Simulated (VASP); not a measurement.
# GaP (Imm2) in VASP: G0W0 quasiparticle levels with PBEsol

Aim: the G0W0 quasiparticle levels of GaP with PBEsol.

Everything below comes from runs of VASP 6.6.1. Logs are shortened: lines on timing, memory, paths and dates and some standing lists are left out, and cuts for length are marked.

**1. The cell of the first run**

The structure is orthorhombic, space group Imm2 (No. 44). The conventional cell has a = 3.807 Å, b = 3.847 Å, c = 5.462 Å, α = 90.00°, β = 90.00°, γ = 90.00°. Within 3.1 Å of Ga (site symmetry mm2) lie 4 P at 2.35 Å. Within 3.1 Å of P (site symmetry mm2) lie 4 Ga at 2.35 Å.

**2. G0W0 quasiparticle levels, PBEsol**

Contents of POSCAR:

```
GaP
1.0
   -0.0138904141      2.7061331874      2.7312279055
    2.7061331874     -0.0138904141      2.7312279055
    2.6922427733      2.6922427733      0.0000000000
Ga P
1 1
Direct
   -0.0007490349     -0.0007490349      0.0007490349
    0.2507490349      0.2507490349      0.2492509651
```

Contents of INCAR.step1:

```
PREC     = Accurate       # precision mode
ENCUT    = 500            # plane-wave cutoff, eV
EDIFF    = 1E-8           # SCF threshold, eV
ISMEAR   = 0              # smearing method
SIGMA    = 0.01           # smearing width, eV
LREAL    = False          # projectors in reciprocal space
LASPH    = True           # aspherical terms in the spheres
NELM     = 80             # most SCF steps
ALGO     = Normal         # electronic algorithm
LWAVE    = True           # write WAVECAR
LCHARG   = False          # write CHGCAR
GGA      = PS             # functional
```

Contents of INCAR.step2:

```
PREC     = Accurate       # precision mode
ENCUT    = 500            # plane-wave cutoff, eV
EDIFF    = 1E-8           # SCF threshold, eV
ISMEAR   = 0              # smearing method
SIGMA    = 0.01           # smearing width, eV
LREAL    = False          # projectors in reciprocal space
LASPH    = True           # aspherical terms in the spheres
NELM     = 1              # most SCF steps
ALGO     = Exact          # electronic algorithm
LWAVE    = True           # write WAVECAR
LCHARG   = False          # write CHGCAR
GGA      = PS             # functional
NBANDS   = 99             # bands
LOPTICS  = True           # frequency-dependent dielectric function
ISTART   = 1
```

Contents of INCAR.step3:

```
PREC     = Accurate       # precision mode
ENCUT    = 500            # plane-wave cutoff, eV
EDIFF    = 1E-8           # SCF threshold, eV
ISMEAR   = 0              # smearing method
SIGMA    = 0.01           # smearing width, eV
LREAL    = False          # projectors in reciprocal space
LASPH    = True           # aspherical terms in the spheres
ALGO     = EVGW0          # electronic algorithm
LWAVE    = False          # write WAVECAR
LCHARG   = False          # write CHGCAR
GGA      = PS             # functional
NELMGW   = 1            
NBANDS   = 99             # bands
ENCUTGW  = 100.0          # cutoff of the response function
NOMEGA   = 48             # frequency points
PRECFOCK = Fast         
ISTART   = 1            
NBANDSGW = 17
```

Contents of KPOINTS:

```
regular mesh
0
Gamma
  4 4 4
```

Potentials or basis: VASP PAW PBE potentials, release 64 (Ga_d_GW, P_GW).

On the command line:

```
cat potpaw_PBE.64/Ga_d_GW/POTCAR potpaw_PBE.64/P_GW/POTCAR > POTCAR
cp INCAR.step1 INCAR
mpirun -np 1 vasp_std > vasp.out
cp INCAR.step2 INCAR
mpirun -np 1 vasp_std > vasp.out
cp INCAR.step3 INCAR
mpirun -np 1 vasp_std > vasp.out
```

OUTCAR:

```text
PREC = Accurate
   ENCUT = 500
   EDIFF = 1E-8
   ISMEAR = 0
   LREAL = False
   LASPH = True
   GGA = PS
   NELMGW = 1
   ENCUTGW = 100.0
   PRECFOCK = Fast
   ISTART = 1

 ion  position               nearest neighbor table
   1  0.999  0.999  0.001-   2 2.35   2 2.35   2 2.35   2 2.35
   2  0.251  0.251  0.249-   1 2.35   1 2.35   1 2.35   1 2.35

  LATTYP: Found a body centered orthorhombic cell.
 ALAT       =     3.8074062432
 B/A-ratio  =     1.0103188421
 C/A-ratio  =     1.4346921400

  Lattice vectors:

 A1 = (   0.0138904141,  -2.7061331874,  -2.7312279055)
 A2 = (  -0.0138904141,   2.7061331874,  -2.7312279055)
 A3 = (   2.7061331874,  -0.0138904141,   2.7312279055)

Analysis of symmetry for initial positions (statically):
=====================================================================
 Subroutine PRICEL returns:
 Original cell was already a primitive cell.

 Routine SETGRP: Setting up the symmetry group for a
 body centered orthorhombic supercell.

 Subroutine GETGRP returns: Found  4 space group operations
 (whereof  4 operations were pure point group operations)
 out of a pool of  8 trial point group operations.

The static configuration has the point symmetry C_2v.

Analysis of symmetry for dynamics (positions and initial velocities):
=====================================================================
 Subroutine PRICEL returns:
 Original cell was already a primitive cell.

 Routine SETGRP: Setting up the symmetry group for a
 body centered orthorhombic supercell.

 Subroutine GETGRP returns: Found  4 space group operations
 (whereof  4 operations were pure point group operations)
 out of a pool of  8 trial point group operations.

The dynamic configuration has the point symmetry C_2v.

 Subroutine INISYM returns: Found  4 space group operations
 (whereof  4 operations are pure point group operations),
 and found     1 'primitive' translations

----------------------------------------------------------------------------------------

                                     Primitive cell

  volume of cell :      40.0014

  direct lattice vectors                    reciprocal lattice vectors
    -0.013890414  2.706133187  2.731227905    -0.183821934  0.183821934  0.183067842
     2.706133187 -0.013890414  2.731227905     0.183821934 -0.183821934  0.183067842
     2.692242773  2.692242773  0.000000000     0.185718764  0.185718764 -0.183067842

  length of vectors
     3.844860939  3.844860939  3.807406243     0.317954151  0.317954151  0.320151142

  position of ions in fractional coordinates (direct lattice)
     0.999250965  0.999250965  0.000749035
     0.250749035  0.250749035  0.249250965

  ion indices of the primitive-cell ions
   primitive index   ion index
                 1           1
                 2           2

----------------------------------------------------------------------------------------

 KPOINTS: regular mesh

Automatic generation of k-mesh.
 Grid dimensions read from file:
 generate k-points for:    4    4    4

 Generating k-lattice:

  Cartesian coordinates                     Fractional coordinates (reciprocal lattice)
    -0.045955484  0.045955484  0.045766961     0.250000000  0.000000000  0.000000000
     0.045955484 -0.045955484  0.045766961     0.000000000  0.250000000  0.000000000
     0.046429691  0.046429691 -0.045766961     0.000000000  0.000000000  0.250000000

  Length of vectors
     0.079488538  0.079488538  0.080037785

  Shift w.r.t. Gamma in fractional coordinates (k-lattice)
     0.000000000  0.000000000  0.000000000

 Subroutine IBZKPT returns following result:
 ===========================================

 Found     18 irreducible k-points:

 Following reciprocal coordinates:
            Coordinates               Weight
  0.000000  0.000000  0.000000      1.000000
  0.250000 -0.000000  0.000000      4.000000
  0.500000 -0.000000  0.000000      2.000000
  0.250000  0.250000  0.000000      2.000000
  0.500000  0.250000  0.000000      4.000000
 -0.250000  0.250000  0.000000      2.000000
[... 10 lines left out ...]
  0.250000  0.250000  0.500000      2.000000
 -0.250000  0.250000  0.500000      2.000000
   k-points           NKPTS =     18   k-points in BZ     NKDIM =     64   number of bands    NBANDS=     99
   number of dos      NEDOS =    301   number of ions     NIONS =      2
   total plane-waves  NPLWV =  21952
   dimension x,y,z NGX =    28 NGY =   28 NGZ =   28
   dimension x,y,z NGXF=    56 NGYF=   56 NGZF=   56
   ions per type =               1   1
   NGX,Y,Z   is equivalent  to a cutoff of  12.11, 12.11, 12.23 a.u.
   NGXF,Y,Z  is equivalent  to a cutoff of  24.21, 24.21, 24.45 a.u.
 SYSTEM =  unknown system
   PREC   = accura    normal or accurate (medium, high low for compatibility)
   ISTART =      1    job   : 0-new  1-cont  2-samecut
   ICHARG =      0    charge: 1-file 2-atom 10-const
   ISPIN  =      1    spin polarized calculation?
   LNONCOLLINEAR =      F non collinear calculations
   LSORBIT =      F    spin-orbit coupling
   LASPH  =      T    aspherical Exc in radial PAW
   ENCUT  =  500.0 eV  36.75 Ry    6.06 a.u.   7.01  7.01  6.94*2*pi/ulx,y,z
   NELM   =     60;   NELMIN=  2; NELMDL=  0     # of ELM steps
   EDIFF  = 0.1E-07   stopping-criterion for ELM
   LREAL  =      F    real-space projection
   EDIFFG = 0.1E-06   stopping-criterion for IOM
   NSW    =      0    number of steps for IOM
   IBRION =     -1    ionic relax: 0-MD 1-quasi-New 2-CG
   NFREE  =      0    steps in history (QN), initial steepest desc. (CG)
   ISIF   =      0    stress and relaxation
   ISYM   =      3    0-nonsym 1-usesym 2-fastsym
   POTIM  = 0.5000    time-step for ionic-motion
   TEBEG  =    0.0;   TEEND  =   0.0 temperature during run
   PSTRESS=    0.0 pullay stress
   NELECT =      18.0000    total number of electrons
   NUPDOWN=      -1.0000    fix difference up-down
   EMIN   =  10.00;   EMAX   =-10.00  energy-range for DOS
   EFERMI =   0.00;   METHOD = LEGACY
   ISMEAR =     0;   SIGMA  =   0.01  broadening in eV -4-tet -1-fermi 0-gaus
   EFERMI_NEDOS =   21; number of points for ismear=-14 and -15
   IALGO  =     38    algorithm
   IMIX   =      4    mixing-type and parameters
     AMIX     =   0.40;   BMIX     =  1.00
     AMIX_MAG =   1.60;   BMIX_MAG =  1.00
  volume/ion in A,a.u.               =      20.00       134.97
  Fermi-wavevector in a.u.,A,eV,Ry     =   1.254510  2.370680 21.412779  1.573795
  Thomas-Fermi vector in A             =   2.388311
   LORBIT       =      0    0 simple, 1 ext, 2 COOP (PROOUT), +10 PAW based schemes
   GGA     = PS    functional components
   LHFCALC =     T    Hartree Fock is set to
   PRECFOCK=fast      Normal, Fast or Accurate (Low or Medium for compatibility)
   ENCUT4O =  -1.0   cutoff for four orbital integrals eV
   NKREDX  =     1    reduce k-point grid by
   NKREDY  =     1    reduce k-point grid by
   NKREDZ  =     1    reduce k-point grid by
   AEXX    =    1.0000 exact exchange contribution
   HFSCREEN=    0.0000 screening length (either q_TF or 0.3 A-1)
   HFSCREENC=   0.0000 screening length for correlation (either q_TF or 0.3 A-1)
   ENCUTFOCK=  -1.0 apply spherical cutoff to Coloumb kernel
   IVDW    =     0    specifies the selected vdW correction
   LEPSILON=     F    determine dielectric tensor
   LRPA    =     F    only Hartree local field effects (RPA)
   LRPAFORCE           =     F    calculate RPA forces
   ENCUTGW             = 100.0    cutoff for response function in eV
   ENCUTGWSOFT         =  80.0    soft cutoff for Coulomb kernel in GW response function in eV
   ENCUTLF             =  -1.0    cutoff for local field effects
   NELMGW              =     1    number of iterations in solving QP/BSE equation
   NELMHF              =     1    number of iterations in the inner HF iteration
   NKREDLFX            =     1    NKREDLFY  =   1   NKREDLFZ  =   1
 non-spin polarized calculation
 Gauss-broadening in eV      SIGMA  =   0.01
  energy-cutoff  :      500.00
  volume of cell :       40.00
 maximum number of plane-waves:      1025
  NGX = 16; NGY = 16; NGZ = 16
   NGX = 13   NGY = 13   NGZ = 13
 maximum number of plane-waves:       100
 NGX is ok and might be reduce to    14

 QP shifts <psi_nk| G(iteration)W_0 |psi_nk>: iteration 1
 for sc-GW calculations column KS-energies equals QP-energies in previous step
 and V_xc(KS)=  KS-energies - (<T + V_ion + V_H > + <T+V_H+V_ion>^1  + <V_x>^1)

 k-point   1 :       0.0000    0.0000    0.0000
  band No.  KS-energies  QP-energies   sigma(KS)   V_xc(KS)     V^pw_x(r,r')   Z            occupation Imag(sigma)

      1     -10.1746     -12.9024     -25.6021     -21.6408     -34.9616       0.6886       2.0000       0.2435
      2     -10.1717     -12.8994     -25.6048     -21.6434     -34.9662       0.6885       2.0000       0.2442
      3     -10.1717     -12.8994     -25.6048     -21.6434     -34.9662       0.6885       2.0000       0.2442
      4     -10.0701     -12.8377     -25.7753     -21.7691     -35.1065       0.6908       2.0000       0.2082
      5     -10.0701     -12.8377     -25.7753     -21.7691     -35.1065       0.6908       2.0000       0.2082
      6      -8.1845      -8.5754     -12.0223     -11.4213     -18.6742       0.6504       2.0000       1.0648
[... 9 lines left out ...]
     16      14.2075      14.5799     -10.4744     -10.9739      -5.0266       0.7453       0.0000      -0.2708
     17      16.5589      16.6078      -8.4327      -8.4976      -2.4759       0.7548       0.0000      -0.5380

 k-point   2 :       0.2500   -0.0000    0.0000
  band No.  KS-energies  QP-energies   sigma(KS)   V_xc(KS)     V^pw_x(r,r')   Z            occupation Imag(sigma)

      1     -10.2176     -12.8778     -25.2819     -21.4070     -34.6135       0.6865       2.0000       0.2664
      2     -10.1579     -12.8893     -25.6373     -21.6705     -35.0003       0.6886       2.0000       0.2426
      3     -10.1579     -12.8893     -25.6373     -21.6705     -35.0003       0.6886       2.0000       0.2426
      4     -10.0692     -12.8386     -25.7761     -21.7712     -35.1110       0.6915       2.0000       0.2083
      5     -10.0692     -12.8386     -25.7761     -21.7712     -35.1110       0.6915       2.0000       0.2083
      6      -7.3976      -7.8447     -12.4543     -11.7939     -18.8831       0.6771       2.0000       0.9888
[... 9 lines left out ...]
     16      14.1847      14.3069      -8.1316      -8.2921      -2.5313       0.7607       0.0000      -0.3437
     17      17.3355      17.5966      -9.0727      -9.4201      -2.9861       0.7514       0.0000      -0.5606

 k-point   3 :       0.5000   -0.0000    0.0000
  band No.  KS-energies  QP-energies   sigma(KS)   V_xc(KS)     V^pw_x(r,r')   Z            occupation Imag(sigma)
[... 295 lines left out ...]
      1     -10.2528     -12.8728     -25.1256     -21.3026     -34.4550       0.6853       2.0000       0.2809
      2     -10.1440     -12.8857     -25.6643     -21.6888     -35.0222       0.6896       2.0000       0.2382
      3     -10.1365     -12.8862     -25.6882     -21.7120     -35.0575       0.6915       2.0000       0.2413
      4     -10.0741     -12.8339     -25.7605     -21.7602     -35.0948       0.6899       2.0000       0.2084
      5     -10.0666     -12.8361     -25.7673     -21.7683     -35.1058       0.6925       2.0000       0.2093
      6      -6.2250      -6.6908     -12.9172     -12.2408     -18.9932       0.6887       2.0000       0.8482
[... 9 lines left out ...]
     16      17.7884      18.0290      -8.9893      -9.3094      -2.8830       0.7514       0.0000      -0.5676
     17      17.8892      18.2912     -10.4873     -11.0282      -4.0232       0.7434       0.0000      -0.6463

 k-point  18 :      -0.2500    0.2500    0.5000
  band No.  KS-energies  QP-energies   sigma(KS)   V_xc(KS)     V^pw_x(r,r')   Z            occupation Imag(sigma)

      1     -10.2737     -12.8704     -25.0777     -21.2707     -34.4116       0.6821       2.0000       0.2846
      2     -10.1336     -12.8878     -25.7009     -21.7187     -35.0652       0.6916       2.0000       0.2371
      3     -10.1113     -12.8654     -25.7161     -21.7361     -35.0805       0.6920       2.0000       0.2341
      4     -10.0879     -12.8432     -25.7419     -21.7445     -35.0778       0.6893       2.0000       0.2133
      5     -10.0601     -12.8305     -25.7796     -21.7790     -35.1212       0.6925       2.0000       0.2072
      6      -5.0057      -5.4752     -13.5432     -12.8708     -19.3304       0.6984       2.0000       0.7060
[... 9 lines left out ...]
     16      18.2364      18.7216     -10.6798     -11.3335      -4.0406       0.7422       0.0000      -0.6829
     17      18.3228      18.6061     -10.0640     -10.4398      -3.7228       0.7539       0.0000      -0.6725
```

Run time: 5 min. Hardware: 1 thread of Intel Xeon Platinum 8259CL at 2.50GHz (Skylake/Cascade Lake), shared host; peak memory 0.56 GiB.

Results:

```yaml
Quasiparticle_gap: 1.91 eV
Least_direct_quasiparticle_gap: 2.73 eV
Band_gap_of_the_starting_levels_on_the_mesh: 1.37 eV
Least_direct_gap_of_the_starting_levels_on_the_mesh: 1.77 eV
```

Caveat: the k points lie up to 0.50 Å⁻¹ apart; bands, screening cutoff and mesh are small and nothing is extrapolated, so the quasiparticle values aren't converged.
